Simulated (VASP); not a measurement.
# WS2 in VASP: single point with PBEsol+D4

Aim: the single point of WS2 with PBEsol+D4.

Everything below comes from runs of VASP 6.6.1. Logs are shortened: lines on timing, memory, paths and dates and some standing lists are left out, and cuts for length are marked.

### 1 The cell of the first run

The cell holds a sheet with vacuum, 3 atoms: a = 3.131 Å, b = 3.131 Å, c = 30.080 Å, α = 90.00°, β = 90.00°, γ = 120.00°.

### 2 Single point, PBEsol+D4

INCAR

```
SYSTEM = WS2
  ALGO = Normal
  DIPOL = 0.5 0.5 0.285
  EDIFF = 1E-6
  ENCUT = 400
  GGA = PS
  GGA_COMPAT = .FALSE.
  IDIPOL = 3
  ISIF = 2
  ISMEAR = 0
  IVDW = 13
  LASPH = .TRUE.
  LCHARG = .FALSE.
  LDIPOL = .TRUE.
  LREAL = .FALSE.
  LWAVE = .FALSE.
  NBANDS = 20
  NELM = 120
  NELMDL = -8
  PREC = Accurate
  SIGMA = 0.03
```

KPOINTS

```
k-points
0
G
  12 12 1
  0 0 0
```

POSCAR

```
WS2
1.0
    3.1307378767      0.0000000000      0.0000000000
   -1.5653689383      2.7112985338      0.0000000000
    0.0000000000      0.0000000000     30.0800000023
S W
2 1
Direct
    0.6666666667      0.3333333333      0.2326980178
    0.6666666667      0.3333333333      0.3371158119
    0.3333333333      0.6666666667      0.2849069149
```

Potentials or basis: VASP PAW PBE potentials, release 64 (S, W_sv).

The run is started by

```sh
$ cat potpaw_PBE.64/S/POTCAR potpaw_PBE.64/W_sv/POTCAR > POTCAR
$ mpirun -np 1 vasp_std > vasp.out
```

OUTCAR:

```text
SYSTEM = WS2
   EDIFF = 1E-6
   ENCUT = 400
   GGA = PS
   ISIF = 2
   ISMEAR = 0
   IVDW = 13
   LASPH = .TRUE.
   LREAL = .FALSE.
   NELM = 120
   NELMDL = -8
   PREC = Accurate

 ion  position               nearest neighbor table
   1  0.667  0.333  0.233-   3 2.39   3 2.39   3 2.39
   2  0.667  0.333  0.337-   3 2.39   3 2.39   3 2.39
   3  0.333  0.667  0.285-   2 2.39   2 2.39   2 2.39   1 2.39   1 2.39   1 2.39

  LATTYP: Found a hexagonal cell.
 ALAT       =     3.1307378767
 C/A-ratio  =     9.6079586305

  Lattice vectors:

 A1 = (   3.1307378767,   0.0000000000,   0.0000000000)
 A2 = (  -1.5653689383,   2.7112985338,   0.0000000000)
 A3 = (   0.0000000000,   0.0000000000,  30.0800000023)

Analysis of symmetry for initial positions (statically):
=====================================================================
 Subroutine PRICEL returns:
 Original cell was already a primitive cell.

 Routine SETGRP: Setting up the symmetry group for a
 hexagonal supercell.

 Subroutine GETGRP returns: Found 12 space group operations
 (whereof  6 operations were pure point group operations)
 out of a pool of 24 trial point group operations.

The static configuration has the point symmetry C_3v.
 The point group associated with its full space group is D_3h.

Analysis of symmetry for dynamics (positions and initial velocities):
=====================================================================
 Subroutine PRICEL returns:
 Original cell was already a primitive cell.

 Routine SETGRP: Setting up the symmetry group for a
 hexagonal supercell.

 Subroutine GETGRP returns: Found 12 space group operations
 (whereof  6 operations were pure point group operations)
 out of a pool of 24 trial point group operations.

The dynamic configuration has the point symmetry C_3v.
 The point group associated with its full space group is D_3h.

 Subroutine INISYM returns: Found 12 space group operations
 (whereof  6 operations are pure point group operations),
 and found     1 'primitive' translations

----------------------------------------------------------------------------------------

                                     Primitive cell

  volume of cell :     255.3300

  direct lattice vectors                    reciprocal lattice vectors
     3.130737877  0.000000000  0.000000000     0.319413518  0.184413481  0.000000000
    -1.565368938  2.711298534  0.000000000     0.000000000  0.368826962  0.000000000
     0.000000000  0.000000000 30.080000002     0.000000000  0.000000000  0.033244681

  length of vectors
     3.130737877  3.130737877 30.080000002     0.368826962  0.368826962  0.033244681

  position of ions in fractional coordinates (direct lattice)
     0.666666667  0.333333333  0.232698018
     0.666666667  0.333333333  0.337115812
     0.333333333  0.666666667  0.284906915

  ion indices of the primitive-cell ions
   primitive index   ion index
                 1           1
                 2           2
                 3           3

----------------------------------------------------------------------------------------

 KPOINTS: k-points

Automatic generation of k-mesh.
 Grid dimensions read from file:
 generate k-points for:   12   12    1

 Generating k-lattice:

  Cartesian coordinates                     Fractional coordinates (reciprocal lattice)
     0.026617793  0.015367790  0.000000000     0.083333333  0.000000000  0.000000000
     0.000000000  0.030735580  0.000000000     0.000000000  0.083333333  0.000000000
     0.000000000  0.000000000  0.033244681     0.000000000  0.000000000  1.000000000

  Length of vectors
     0.030735580  0.030735580  0.033244681

  Shift w.r.t. Gamma in fractional coordinates (k-lattice)
     0.000000000  0.000000000  0.000000000

 Subroutine IBZKPT returns following result:
 ===========================================

 Found     19 irreducible k-points:

 Following reciprocal coordinates:
            Coordinates               Weight
  0.000000  0.000000  0.000000      1.000000
  0.083333 -0.000000  0.000000      6.000000
  0.166667 -0.000000  0.000000      6.000000
  0.250000  0.000000  0.000000      6.000000
  0.333333 -0.000000  0.000000      6.000000
  0.416667 -0.000000  0.000000      6.000000
[... 11 lines left out ...]
  0.333333  0.250000  0.000000     12.000000
  0.333333  0.333333  0.000000      2.000000
   k-points           NKPTS =     19   k-points in BZ     NKDIM =     19   number of bands    NBANDS=     20
   number of dos      NEDOS =    301   number of ions     NIONS =      3
   total plane-waves  NPLWV =  78400
   dimension x,y,z NGX =    20 NGY =   20 NGZ =  196
   dimension x,y,z NGXF=    40 NGYF=   40 NGZF=  392
   ions per type =               2   1
   NGX,Y,Z   is equivalent  to a cutoff of  10.62, 10.62, 10.83 a.u.
   NGXF,Y,Z  is equivalent  to a cutoff of  21.24, 21.24, 21.67 a.u.
 SYSTEM =  WS2
   PREC   = accura    normal or accurate (medium, high low for compatibility)
   ISTART =      0    job   : 0-new  1-cont  2-samecut
   ICHARG =      2    charge: 1-file 2-atom 10-const
   ISPIN  =      1    spin polarized calculation?
   LNONCOLLINEAR =      F non collinear calculations
   LSORBIT =      F    spin-orbit coupling
   LASPH  =      T    aspherical Exc in radial PAW
   ENCUT  =  400.0 eV  29.40 Ry    5.42 a.u.   5.11  5.11 49.05*2*pi/ulx,y,z
   NELM   =    120;   NELMIN=  2; NELMDL= -8     # of ELM steps
   EDIFF  = 0.1E-05   stopping-criterion for ELM
   LREAL  =      F    real-space projection
   EDIFFG = 0.1E-04   stopping-criterion for IOM
   NSW    =      0    number of steps for IOM
   IBRION =     -1    ionic relax: 0-MD 1-quasi-New 2-CG
   NFREE  =      0    steps in history (QN), initial steepest desc. (CG)
   ISIF   =      2    stress and relaxation
   ISYM   =      2    0-nonsym 1-usesym 2-fastsym
   POTIM  = 0.5000    time-step for ionic-motion
   TEBEG  =    0.0;   TEEND  =   0.0 temperature during run
   PSTRESS=    0.0 pullay stress
   NELECT =      26.0000    total number of electrons
   NUPDOWN=      -1.0000    fix difference up-down
   EMIN   =  10.00;   EMAX   =-10.00  energy-range for DOS
   EFERMI =   0.00;   METHOD = LEGACY
   ISMEAR =     0;   SIGMA  =   0.03  broadening in eV -4-tet -1-fermi 0-gaus
   EFERMI_NEDOS =   21; number of points for ismear=-14 and -15
   IALGO  =     38    algorithm
   IMIX   =      4    mixing-type and parameters
     AMIX     =   0.40;   BMIX     =  1.00
     AMIX_MAG =   1.60;   BMIX_MAG =  1.00
  volume/ion in A,a.u.               =      85.11       574.35
  Fermi-wavevector in a.u.,A,eV,Ry     =   0.764479  1.444655  7.951619  0.584427
  Thomas-Fermi vector in A             =   1.864389
   LORBIT       =      0    0 simple, 1 ext, 2 COOP (PROOUT), +10 PAW based schemes
   GGA     = PS    functional components
   LHFCALC =     F    Hartree Fock is set to
   AEXX    =    0.0000 exact exchange contribution
   IVDW    =    13    specifies the selected vdW correction
   LEPSILON=     F    determine dielectric tensor
   LRPA    =     F    only Hartree local field effects (RPA)
 non-spin polarized calculation
 Gauss-broadening in eV      SIGMA  =   0.03
  energy-cutoff  :      400.00
  volume of cell :      255.33
 maximum number of plane-waves:      4669
   NGX = 11   NGY = 11   NGZ = 99

 dipolmoment           0.000000      0.000000     -0.000027 electrons x Angstroem

 number of electron      26.0000004 magnetization

 dipolmoment           0.000000      0.000000      0.000005 electrons x Angstroem

 Free energy of the ion-electron system (eV)
  ---------------------------------------------------
  ext. energy  EPLUGINS =         0.00000000
  ---------------------------------------------------
  free energy    TOTEN  =       -25.24462697 eV

  energy without entropy =      -25.24462697  energy(sigma->0) =      -25.24462697

 E-fermi :  -2.9115     XC(G=0):  -2.6307

 val. band max:       -3.0970738268   @ k =   0.3333   0.3333   0.0000
 cond. band min:      -1.0950797128   @ k =   0.1667   0.1667   0.0000
 fundamental gap:      2.0019941141
 Fermi energy:        -2.9114845050

 k-point     1 :       0.0000    0.0000    0.0000
  band No.  band energies     occupation
      1     -76.9842      2.00000
      2     -41.2751      2.00000
      3     -41.0624      2.00000
      4     -41.0624      2.00000
      5     -18.0436      2.00000
      6     -16.3487      2.00000
[... 12 lines left out ...]
     19       2.2890      0.00000
     20       2.5665      0.00000

 k-point     2 :       0.0833   -0.0000    0.0000
  band No.  band energies     occupation
      1     -76.9827      2.00000
      2     -41.2701      2.00000
      3     -41.0899      2.00000
      4     -41.0687      2.00000
      5     -17.9202      2.00000
      6     -16.3027      2.00000
[... 12 lines left out ...]
     19       2.4319      0.00000
     20       2.7778      0.00000

 k-point     3 :       0.1667   -0.0000    0.0000
  band No.  band energies     occupation
      1     -76.9788      2.00000
      2     -41.2565      2.00000
      3     -41.1645      2.00000
      4     -41.0860      2.00000
      5     -17.5681      2.00000
      6     -16.1719      2.00000
[... 12 lines left out ...]
     19       2.8480      0.00000
     20       3.2213      0.00000

 k-point     4 :       0.2500    0.0000    0.0000
  band No.  band energies     occupation
      1     -76.9734      2.00000
      2     -41.2649      2.00000
      3     -41.2378      2.00000
      4     -41.1096      2.00000
      5     -17.0430      2.00000
      6     -15.9789      2.00000
[... 12 lines left out ...]
     19       3.4915      0.00000
     20       3.9099      0.00000

 k-point     5 :       0.3333   -0.0000    0.0000
  band No.  band energies     occupation
      1     -76.9681      2.00000
      2     -41.3637      2.00000
      3     -41.2190      2.00000
      4     -41.1330      2.00000
      5     -16.4437      2.00000
      6     -15.7653      2.00000
[... 12 lines left out ...]
     19       4.1543      0.00000
     20       4.3605      0.00000

 k-point     6 :       0.4167   -0.0000    0.0000
  band No.  band energies     occupation
      1     -76.9642      2.00000
      2     -41.4349      2.00000
      3     -41.2052      2.00000
      4     -41.1501      2.00000
      5     -15.9311      2.00000
      6     -15.5922      2.00000
[... 12 lines left out ...]
     19       4.4152      0.00000
     20       4.6307      0.00000

 k-point     7 :       0.5000    0.0000    0.0000
  band No.  band energies     occupation
      1     -76.9627      2.00000
      2     -41.4608      2.00000
      3     -41.2001      2.00000
      4     -41.1563      2.00000
      5     -15.7199      2.00000
      6     -15.5245      2.00000
[... 12 lines left out ...]
     19       4.5326      0.00000
     20       4.8613      0.00000
[... 162 lines left out ...]
 k-point    15 :       0.3333    0.1667    0.0000
  band No.  band energies     occupation
      1     -76.9627      2.00000
      2     -41.4112      2.00000
      3     -41.2082      2.00000
      4     -41.2002      2.00000
      5     -15.7471      2.00000
      6     -15.5019      2.00000
[... 12 lines left out ...]
     19       5.2389      0.00000
     20       5.4382      0.00000

 k-point    16 :       0.4167    0.1667    0.0000
  band No.  band energies     occupation
      1     -76.9615      2.00000
      2     -41.4284      2.00000
      3     -41.2191      2.00000
      4     -41.1958      2.00000
      5     -15.5607      2.00000
      6     -15.4361      2.00000
[... 12 lines left out ...]
     19       5.6333      0.00000
     20       6.2034      0.00000

 k-point    17 :       0.2500    0.2500    0.0000
  band No.  band energies     occupation
      1     -76.9627      2.00000
      2     -41.3876      2.00000
      3     -41.2325      2.00000
      4     -41.2002      2.00000
      5     -15.7559      2.00000
      6     -15.4944      2.00000
[... 12 lines left out ...]
     19       5.0350      0.00000
     20       5.4690      0.00000

 k-point    18 :       0.3333    0.2500    0.0000
  band No.  band energies     occupation
      1     -76.9608      2.00000
      2     -41.3922      2.00000
      3     -41.2727      2.00000
      4     -41.1933      2.00000
      5     -15.4686      2.00000
      6     -15.3815      2.00000
[... 12 lines left out ...]
     19       4.7645      0.00000
     20       6.1023      0.00000

 k-point    19 :       0.3333    0.3333    0.0000
  band No.  band energies     occupation
      1     -76.9600      2.00000
      2     -41.3603      2.00000
      3     -41.3214      2.00000
      4     -41.1908      2.00000
      5     -15.3638      2.00000
      6     -15.3331      2.00000
[... 12 lines left out ...]
     19       4.1461      0.00000
     20       6.2826      0.00000

------------------------ aborting loop because EDIFF is reached ----------------------------------------

 vacuum level on the upper side and lower side of the slab       (xc-potential included)        -0.007        -0.007

  DFT-D4 for vdW energy calculation

  Edisp (eV):   -0.52481

  FORCE on cell =-STRESS in cart. coord.  units (eV):
  Direction    XX          YY          ZZ          XY          YZ          ZX
  --------------------------------------------------------------------------------------
  -------------------------------------------------------------------------------------
  Total       0.03402     0.03402     0.03554     0.00000     0.00000     0.00000
  in kB       0.21346     0.21346     0.22303     0.00000     0.00000     0.00000
  external pressure =        0.22 kB  Pullay stress =        0.00 kB

 VOLUME and BASIS-vectors are now :
 -----------------------------------------------------------------------------
  energy-cutoff  :      400.00
  volume of cell :      255.33
      direct lattice vectors                 reciprocal lattice vectors
     3.130737877  0.000000000  0.000000000     0.319413518  0.184413481  0.000000000
    -1.565368938  2.711298534  0.000000000     0.000000000  0.368826962  0.000000000
     0.000000000  0.000000000 30.080000002     0.000000000  0.000000000  0.033244681

 POSITION                                       TOTAL-FORCE (eV/Angst)
 -----------------------------------------------------------------------------------
      1.56537      0.90377      6.99956         0.000000      0.000000     -0.016781
      1.56537      0.90377     10.14044         0.000000     -0.000000      0.016781
     -0.00000      1.80753      8.57000        -0.000000      0.000000     -0.000000
 -----------------------------------------------------------------------------------
    total drift:                                0.000000     -0.000000      0.000240

  FREE ENERGIE OF THE ION-ELECTRON SYSTEM (eV)
  ---------------------------------------------------
  free  energy   TOTEN  =       -25.7694355779 eV

  energy  without entropy=      -25.7694355779  energy(sigma->0) =      -25.76943558

 vacuum level on the upper side and lower side of the slab         2.583         2.583
```

Wall time 2.2 min (1 thread of Intel Xeon 8481C, shared host); peak memory 0.28 GiB.

Results:

```yaml
Free_energy: -25.7694 eV
Largest_force: 0.017 eV/Å
Band_gap_on_the_k_mesh: 2.00 eV (least direct gap 2.01 eV)
Dispersion_energy_per_atom: -0.175 eV
```

Forces on the atoms (eV/Å):
```
S    0.000  0.000 -0.017
S    0.000  0.000  0.017
W    0.000  0.000  0.000
```

Levels at points of the mesh, in eV from the valence-band top:
```tsv
k point	band 9	band 10	band 11	band 12	band 13	band 14	band 15	band 16	band 17	band 18
(0.00, 0.00, 0.00)	-2.83	-2.25	-1.54	-1.54	-0.19	3.03	3.03	3.19	3.19	5.14
(0.50, 0.00, 0.00)	-4.56	-3.44	-2.24	-1.15	-0.98	3.08	3.47	4.10	4.89	5.22
```

Caveat: the PAW data sets were made with another functional, which shifts forces and pressure a little; spin-orbit coupling is left out, which moves the levels of the heavy elements.
